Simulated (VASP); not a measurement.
Write the native input for VASP 6.6.1 that does the following.

```
Task                   : single point
Functional             : r2SCAN
Potentials or basis    : VASP PAW PBE potentials, release 64 (Ga_d, Sb_d_GW)
Cutoff                 : 550 eV
k mesh                 : 8 × 8 × 8
Occupations            : fermi-dirac, width 0.02 eV
Spin                   : no spin polarisation
Dipole correction      : no
Further INCAR settings : ALGO = Normal; EDIFF = 1e-06; NBANDS = 21
```

GaSb:

```
CELL_PARAMETERS angstrom
-0.03066 3.03522 3.03522
3.03522 -0.03066 3.03522
3.03522 3.03522 -0.03066
ATOMIC_POSITIONS crystal
Ga 0.99929 0.99929 0.99929
Sb 0.25071 0.25071 0.25071
```

This cell differs from its parent crystal: strain along [111] -1.5%.

The input as run:

POSCAR

```
GaSb
1.0
   -0.0306587880      3.0352200114      3.0352200114
    3.0352200114     -0.0306587880      3.0352200114
    3.0352200114      3.0352200114     -0.0306587880
Ga Sb
1 1
Direct
   -0.0007094209     -0.0007094209     -0.0007094209
    0.2507094209      0.2507094209      0.2507094209
```

INCAR.step1

```
SYSTEM = GaSb
  ALGO = Normal
  EDIFF = 1E-5
  ENCUT = 550
  GGA = PE
  GGA_COMPAT = .False.
  ISMEAR = -1
  LASPH = .True.
  LCHARG = .False.
  LREAL = .False.
  LWAVE = .True.
  NBANDS = 21
  NELM = 120
  PREC = Accurate
  SIGMA = 0.02
```

INCAR.step2

```
SYSTEM = GaSb
  ALGO = Normal
  EDIFF = 1E-6
  ENCUT = 550
  GGA_COMPAT = .False.
  ISIF = 2
  ISMEAR = -1
  ISTART = 1
  LASPH = .True.
  LCHARG = .False.
  LMIXTAU = .True.
  LREAL = .False.
  LWAVE = .False.
  METAGGA = R2SCAN
  NBANDS = 21
  NELM = 120
  PREC = Accurate
  SIGMA = 0.02
```

KPOINTS

```
k-points
0
Gamma
  8 8 8
  0 0 0
```

Potentials or basis: VASP PAW PBE potentials, release 64 (Ga_d, Sb_d_GW).

Command:

```console
$ cat potpaw_PBE.64/Ga_d/POTCAR potpaw_PBE.64/Sb_d_GW/POTCAR > POTCAR
$ cp INCAR.step1 INCAR
$ mpirun -np 1 vasp_std > vasp.out
$ cp INCAR.step2 INCAR
$ mpirun -np 1 vasp_std > vasp.out
```

It gave:

```
Pressure               : 0.8 GPa
Band gap on the k mesh : 0.43 eV
```

Caveat: the cell differs from its parent crystal (strain along [111] -1.5%); semilocal functionals underestimate gaps, and a narrow one can read as zero; the PAW data sets were made with another functional, which shifts forces and pressure a little; spin-orbit coupling is left out, which moves the levels of the heavy elements.

It took 3.1 min on 1 thread of Intel(R) Xeon(R) Platinum 8488C (Sapphire Rapids), on a shared host, peak memory 0.29 GiB.
